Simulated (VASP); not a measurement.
# CrB (Cmcm) in VASP: single point with LDA

Aim: the single point of CrB with LDA.

Everything below comes from runs of VASP 6.6.1. Logs are shortened: lines on timing, memory, paths and dates and some standing lists are left out, and cuts for length are marked.

**1. The cell of the first run**

It takes space group Cmcm (No. 63, orthorhombic). The conventional cell has a = 2.869 Å, b = 7.718 Å, c = 2.871 Å, α = 90.00°, β = 90.00°, γ = 90.00°. Within 2.9 Å of Cr (site symmetry m2m) lie 7 B at 2.12 to 2.23 Å and 10 Cr at 2.59 to 2.87 Å. B (site symmetry m2m) has 2 B at 1.75 Å and 7 Cr at 2.12 to 2.23 Å within 2.3 Å.

**2. Single point, LDA**

The input, INCAR:

```
SYSTEM = CrB
PREC = Accurate
ENCUT = 520
EDIFF = 1E-6
ISMEAR = 0
SIGMA = 0.1
LREAL = .FALSE.
LASPH = .TRUE.
NELM = 80
ALGO = Normal
ISIF = 2
LWAVE = .FALSE.
LCHARG = .FALSE.
NBANDS = 23
```

The input, KPOINTS:

```
Automatic mesh
0
G
  16 16 14
  0 0 0
```

The input, POSCAR:

```
CrB
1.0
    1.4344992536     -3.8588600026      0.0000000000
    1.4344992536      3.8588600026      0.0000000000
    0.0000000000      0.0000000000      2.8705373116
Cr B
2 2
Direct
    0.8542952135      0.1457047865      0.2500000000
    0.1457047865      0.8542952135      0.7500000000
    0.5649455200      0.4350544800      0.2500000000
    0.4350544800      0.5649455200      0.7500000000
```

Potentials or basis: VASP PAW LDA potentials, release 64 (Cr_pv, B).

Started as:

```
$ cat potpaw_LDA.64/Cr_pv/POTCAR potpaw_LDA.64/B/POTCAR > POTCAR
$ mpirun -np 1 vasp_std > vasp.out
```

OUTCAR:

```text
SYSTEM = CrB
   PREC = Accurate
   ENCUT = 520
   EDIFF = 1E-6
   ISMEAR = 0
   LREAL = .FALSE.
   LASPH = .TRUE.
   NELM = 80
   ISIF = 2

 ion  position               nearest neighbor table
   1  0.854  0.146  0.250-   4 2.12   4 2.12   4 2.12   4 2.12   3 2.17   3 2.17   3 2.23   2 2.59
                             2 2.59   2 2.59   2 2.59   2 2.67   2 2.67
   2  0.146  0.854  0.750-   3 2.12   3 2.12   3 2.12   3 2.12   4 2.17   4 2.17   4 2.23   1 2.59
                             1 2.59   1 2.59   1 2.59   1 2.67   1 2.67
   3  0.565  0.435  0.250-   4 1.75   4 1.75   2 2.12   2 2.12   2 2.12   2 2.12   1 2.17   1 2.17
                             1 2.23
   4  0.435  0.565  0.750-   3 1.75   3 1.75   1 2.12   1 2.12   1 2.12   1 2.12   2 2.17   2 2.17
                             2 2.23

  LATTYP: Found a base centered orthorhombic cell.
 ALAT       =     2.8689985072
 B/A-ratio  =     2.6900397424
 C/A-ratio  =     1.0005363559

  Lattice vectors:

 A1 = (   1.4344992536,  -3.8588600026,   0.0000000000)
 A2 = (   1.4344992536,   3.8588600026,   0.0000000000)
 A3 = (   0.0000000000,   0.0000000000,   2.8705373116)

Analysis of symmetry for initial positions (statically):
=====================================================================
 Subroutine PRICEL returns:
 Original cell was already a primitive cell.

 Routine SETGRP: Setting up the symmetry group for a
 base centered orthorhombic supercell.

 Subroutine GETGRP returns: Found  8 space group operations
 (whereof  4 operations were pure point group operations)
 out of a pool of  8 trial point group operations.

The static configuration has the point symmetry C_2h.
 The point group associated with its full space group is D_2h.

Analysis of symmetry for dynamics (positions and initial velocities):
=====================================================================
 Subroutine PRICEL returns:
 Original cell was already a primitive cell.

 Routine SETGRP: Setting up the symmetry group for a
 base centered orthorhombic supercell.

 Subroutine GETGRP returns: Found  8 space group operations
 (whereof  4 operations were pure point group operations)
 out of a pool of  8 trial point group operations.

The dynamic configuration has the point symmetry C_2h.
 The point group associated with its full space group is D_2h.

 Subroutine INISYM returns: Found  8 space group operations
 (whereof  4 operations are pure point group operations),
 and found     1 'primitive' translations

----------------------------------------------------------------------------------------

                                     Primitive cell

  volume of cell :      31.7799

  direct lattice vectors                    reciprocal lattice vectors
     1.434499254 -3.858860003  0.000000000     0.348553684 -0.129571946  0.000000000
     1.434499254  3.858860003  0.000000000     0.348553684  0.129571946  0.000000000
     0.000000000  0.000000000  2.870537312     0.000000000  0.000000000  0.348366836

  length of vectors
     4.116866360  4.116866360  2.870537312     0.371858253  0.371858253  0.348366836

  position of ions in fractional coordinates (direct lattice)
     0.854295214  0.145704786  0.250000000
     0.145704786  0.854295214  0.750000000
     0.564945520  0.435054480  0.250000000
     0.435054480  0.564945520  0.750000000

  ion indices of the primitive-cell ions
   primitive index   ion index
                 1           1
                 2           2
                 3           3
                 4           4

----------------------------------------------------------------------------------------

 KPOINTS: Automatic mesh

Automatic generation of k-mesh.
 Grid dimensions read from file:
 generate k-points for:   16   16   14

 Generating k-lattice:

  Cartesian coordinates                     Fractional coordinates (reciprocal lattice)
     0.021784605 -0.008098247  0.000000000     0.062500000 -0.000000000  0.000000000
     0.021784605  0.008098247  0.000000000    -0.000000000  0.062500000  0.000000000
     0.000000000  0.000000000  0.024883345     0.000000000  0.000000000  0.071428571

  Length of vectors
     0.023241141  0.023241141  0.024883345

  Shift w.r.t. Gamma in fractional coordinates (k-lattice)
     0.000000000  0.000000000  0.000000000

 Subroutine IBZKPT returns following result:
 ===========================================

 Found    584 irreducible k-points:

 Following reciprocal coordinates:
            Coordinates               Weight
  0.000000  0.000000  0.000000      1.000000
  0.062500 -0.000000  0.000000      4.000000
  0.125000 -0.000000  0.000000      4.000000
  0.187500 -0.000000  0.000000      4.000000
  0.250000 -0.000000  0.000000      4.000000
  0.312500  0.000000  0.000000      4.000000
[... 16 lines left out ...]
 -0.125000  0.062500  0.000000      4.000000
 -0.062500  0.062500  0.000000      2.000000
 [... further k-points ...]
   k-points           NKPTS =    584   k-points in BZ     NKDIM =    584   number of bands    NBANDS=     23
   number of dos      NEDOS =    301   number of ions     NIONS =      4
   total plane-waves  NPLWV =  24576
   dimension x,y,z NGX =    32 NGY =   32 NGZ =   24
   dimension x,y,z NGXF=    64 NGYF=   64 NGZF=   48
   ions per type =               2   2
   NGX,Y,Z   is equivalent  to a cutoff of  12.92, 12.92, 13.90 a.u.
   NGXF,Y,Z  is equivalent  to a cutoff of  25.84, 25.84, 27.80 a.u.
 SYSTEM =  CrB
   PREC   = accura    normal or accurate (medium, high low for compatibility)
   ISTART =      0    job   : 0-new  1-cont  2-samecut
   ICHARG =      2    charge: 1-file 2-atom 10-const
   ISPIN  =      1    spin polarized calculation?
   LNONCOLLINEAR =      F non collinear calculations
   LSORBIT =      F    spin-orbit coupling
   LASPH  =      T    aspherical Exc in radial PAW
   ENCUT  =  520.0 eV  38.22 Ry    6.18 a.u.   7.65  7.65  5.34*2*pi/ulx,y,z
   NELM   =     80;   NELMIN=  2; NELMDL= -5     # of ELM steps
   EDIFF  = 0.1E-05   stopping-criterion for ELM
   LREAL  =      F    real-space projection
   EDIFFG = 0.1E-04   stopping-criterion for IOM
   NSW    =      0    number of steps for IOM
   IBRION =     -1    ionic relax: 0-MD 1-quasi-New 2-CG
   NFREE  =      0    steps in history (QN), initial steepest desc. (CG)
   ISIF   =      2    stress and relaxation
   ISYM   =      2    0-nonsym 1-usesym 2-fastsym
   POTIM  = 0.5000    time-step for ionic-motion
   TEBEG  =    0.0;   TEEND  =   0.0 temperature during run
   PSTRESS=    0.0 pullay stress
   NELECT =      30.0000    total number of electrons
   NUPDOWN=      -1.0000    fix difference up-down
   EMIN   =  10.00;   EMAX   =-10.00  energy-range for DOS
   EFERMI =   0.00;   METHOD = LEGACY
   ISMEAR =     0;   SIGMA  =   0.10  broadening in eV -4-tet -1-fermi 0-gaus
   EFERMI_NEDOS =   21; number of points for ismear=-14 and -15
   IALGO  =     38    algorithm
   IMIX   =      4    mixing-type and parameters
     AMIX     =   0.40;   BMIX     =  1.00
     AMIX_MAG =   1.60;   BMIX_MAG =  1.00
  volume/ion in A,a.u.               =       7.94        53.62
  Fermi-wavevector in a.u.,A,eV,Ry     =   1.605946  3.034799 35.090297  2.579064
  Thomas-Fermi vector in A             =   2.702212
   LORBIT       =      0    0 simple, 1 ext, 2 COOP (PROOUT), +10 PAW based schemes
   GGA     = CA    functional components
   LHFCALC =     F    Hartree Fock is set to
   AEXX    =    0.0000 exact exchange contribution
   IVDW    =     0    specifies the selected vdW correction
   LEPSILON=     F    determine dielectric tensor
   LRPA    =     F    only Hartree local field effects (RPA)
 non-spin polarized calculation
 Gauss-broadening in eV      SIGMA  =   0.10
  energy-cutoff  :      520.00
  volume of cell :       31.78
 maximum number of plane-waves:       876
   NGX = 15   NGY = 15   NGZ = 11

 number of electron      29.9999998 magnetization

 Free energy of the ion-electron system (eV)
  ---------------------------------------------------
  ext. energy  EPLUGINS =         0.00000000
  ---------------------------------------------------
  free energy    TOTEN  =       -38.50176876 eV

  energy without entropy =      -38.48912601  energy(sigma->0) =      -38.49544739

 E-fermi :  11.5972     XC(G=0): -14.1428

 val. band max:       11.5948775156   @ k =   0.0000   0.0000   0.1429
 cond. band min:      11.5976710726   @ k =  -0.3125   0.3125   0.0000
 fundamental gap:      0.0027935570
 Fermi energy:        11.5972084517

 k-point     1 :       0.0000    0.0000    0.0000
  band No.  band energies     occupation
      1     -31.6505      2.00000
      2     -31.4367      2.00000
      3     -31.4213      2.00000
      4     -31.2721      2.00000
      5     -31.1669      2.00000
      6     -31.1460      2.00000
[... 15 lines left out ...]
     22      16.8684      0.00000
     23      16.8695      0.00000

 k-point     2 :       0.0625   -0.0000    0.0000
  band No.  band energies     occupation
      1     -31.6483      2.00000
      2     -31.4335      2.00000
      3     -31.4306      2.00000
      4     -31.2784      2.00000
      5     -31.1686      2.00000
      6     -31.1453      2.00000
[... 15 lines left out ...]
     22      16.8683      0.00000
     23      16.8688      0.00000

 k-point     3 :       0.1250   -0.0000    0.0000
  band No.  band energies     occupation
      1     -31.6429      2.00000
      2     -31.4563      2.00000
      3     -31.4242      2.00000
      4     -31.2957      2.00000
      5     -31.1738      2.00000
      6     -31.1443      2.00000
[... 15 lines left out ...]
     22      16.8666      0.00000
     23      16.8687      0.00000

 k-point     4 :       0.1875   -0.0000    0.0000
  band No.  band energies     occupation
      1     -31.6370      2.00000
      2     -31.4927      2.00000
      3     -31.4096      2.00000
      4     -31.3183      2.00000
      5     -31.1823      2.00000
      6     -31.1456      2.00000
[... 15 lines left out ...]
     22      16.8653      0.00000
     23      16.8686      0.00000

 k-point     5 :       0.2500   -0.0000    0.0000
  band No.  band energies     occupation
      1     -31.6350      2.00000
      2     -31.5333      2.00000
      3     -31.3908      2.00000
      4     -31.3382      2.00000
      5     -31.1939      2.00000
      6     -31.1510      2.00000
[... 15 lines left out ...]
     22      16.8654      0.00000
     23      16.8685      0.00000

 k-point     6 :       0.3125    0.0000    0.0000
  band No.  band energies     occupation
      1     -31.6399      2.00000
      2     -31.5720      2.00000
      3     -31.3691      2.00000
      4     -31.3485      2.00000
      5     -31.2083      2.00000
      6     -31.1605      2.00000
[... 15 lines left out ...]
     22      16.8661      0.00000
     23      16.8684      0.00000

 k-point     7 :       0.3750   -0.0000    0.0000
  band No.  band energies     occupation
      1     -31.6502      2.00000
      2     -31.6038      2.00000
      3     -31.3479      2.00000
      4     -31.3469      2.00000
      5     -31.2243      2.00000
      6     -31.1725      2.00000
[... 353 lines left out ...]
     22      16.8663      0.00000
     23      16.8685      0.00000

 k-point    21 :      -0.2500    0.0625    0.0000
  band No.  band energies     occupation
      1     -31.6225      2.00000
      2     -31.5005      2.00000
      3     -31.4021      2.00000
      4     -31.3099      2.00000
      5     -31.1899      2.00000
      6     -31.1622      2.00000
[... 15 lines left out ...]
     22      16.8663      0.00000
     23      16.8686      0.00000

 k-point    22 :      -0.1875    0.0625    0.0000
  band No.  band energies     occupation
      1     -31.6303      2.00000
      2     -31.4625      2.00000
      3     -31.4183      2.00000
      4     -31.2896      2.00000
      5     -31.1799      2.00000
      6     -31.1581      2.00000
[... 15 lines left out ...]
     22      16.8675      0.00000
     23      16.8688      0.00000

 k-point    23 :      -0.1250    0.0625    0.0000
  band No.  band energies     occupation
      1     -31.6393      2.00000
      2     -31.4348      2.00000
      3     -31.4294      2.00000
      4     -31.2743      2.00000
      5     -31.1728      2.00000
      6     -31.1552      2.00000
[... 15 lines left out ...]
     22      16.8683      0.00000
     23      16.8693      0.00000

 k-point    24 :      -0.0625    0.0625    0.0000
  band No.  band energies     occupation
      1     -31.6458      2.00000
      2     -31.4346      2.00000
      3     -31.4233      2.00000
      4     -31.2700      2.00000
      5     -31.1690      2.00000
      6     -31.1511      2.00000
[... 15 lines left out ...]
     22      16.8684      0.00000
     23      16.8695      0.00000

 [... further k-points ...]

------------------------ aborting loop because EDIFF is reached ----------------------------------------

  FORCE on cell =-STRESS in cart. coord.  units (eV):
  Direction    XX          YY          ZZ          XY          YZ          ZX
  --------------------------------------------------------------------------------------
  -------------------------------------------------------------------------------------
  Total        0.0707987      0.0855218      0.0779219      0.0000000      0.0000000      0.0000000
  in kB        3.5693041      4.3115636      3.9284157      0.0000000      0.0000000      0.0000000
  external PRESSURE =       3.9364278 kB  Pullay stress =       0.0000000 kB

 VOLUME and BASIS-vectors are now :
 -----------------------------------------------------------------------------
  energy-cutoff  :      520.00
  volume of cell :       31.78
      direct lattice vectors                 reciprocal lattice vectors
     1.434499254 -3.858860003  0.000000000     0.348553684 -0.129571946  0.000000000
     1.434499254  3.858860003  0.000000000     0.348553684  0.129571946  0.000000000
     0.000000000  0.000000000  2.870537312     0.000000000  0.000000000  0.348366836

 POSITION                                       TOTAL-FORCE (eV/Angst)
 -----------------------------------------------------------------------------------
      1.43450     -2.73435      0.71763         0.000000      0.024470     -0.000000
      1.43450      2.73435      2.15290         0.000000     -0.024470      0.000000
      1.43450     -0.50123      0.71763         0.000000     -0.004091     -0.000000
      1.43450      0.50123      2.15290         0.000000      0.004091     -0.000000
 -----------------------------------------------------------------------------------
    total drift:                               -0.000000     -0.000000      0.000000

  FREE ENERGIE OF THE ION-ELECTRON SYSTEM (eV)
  ---------------------------------------------------
  free  energy   TOTEN  =       -38.5017687622 eV

  energy  without entropy=      -38.4891260094  energy(sigma->0) =      -38.49544739
```

It took 8.2 min on 1 thread of Intel Xeon (Emerald Rapids), shared host; peak memory 0.45 GiB.

Results:

```yaml
Free_energy: -38.5018 eV
Pressure: 0.4 GPa
Largest_force: 0.024 eV/Å
Band_gap_on_the_k_mesh: zero (bands 15 and 16 overlap by 2.24 eV)
```

Forces on the atoms (eV/Å):
```
Cr   0.000  0.024  0.000
Cr   0.000 -0.024  0.000
B    0.000 -0.004  0.000
B    0.000  0.004  0.000
```

Caveat: the run has no spin polarisation.
